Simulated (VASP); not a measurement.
Input of a VASP 6.6.1 run:

INCAR

```
PREC = Accurate
ENCUT = 500
EDIFF = 1E-6
ISMEAR = 0
SIGMA = 0.2
LREAL = F
LASPH = T
NELM = 120
ALGO = Normal
ISIF = 2
LWAVE = F
LCHARG = F
GGA = PE
NBANDS = 28
GGA_COMPAT = F
```

KPOINTS

```
regular mesh
0
Gamma
  5 5 5
```

File POSCAR:

```
Sn2Ge
1.0
    0.0000000000      3.5034572221      3.5034572221
    3.5034572221      0.0000000000      3.5034572221
    3.5034572221      3.5034572221      0.0000000000
Sn Ge
2 1
Direct
    0.2500000000      0.2500000000      0.2500000000
    0.7500000000      0.7500000000      0.7500000000
    0.0000000000      0.0000000000      0.0000000000
```

Potentials or basis: VASP PAW PBE potentials, release 64 (Sn_d, Ge_d).

The run is started by

```sh
$ cat potpaw_PBE.64/Sn_d/POTCAR potpaw_PBE.64/Ge_d/POTCAR > POTCAR
$ mpirun -np 1 vasp_std > vasp.out
```

(1) Predict the pressure.

(2) Predict the band gap on the k mesh.

Results:

(1) 0.6 GPa.

(2) zero (bands 21 and 22 overlap by 0.81 eV).

Caveat: spin-orbit coupling is left out, which moves the levels of the heavy elements.

Timing: the PBE single point behind this (3 atoms in its input) needed 43 s of wall time on one MPI rank of Intel Xeon 8481C. The host was shared with other jobs, which can slow a run.
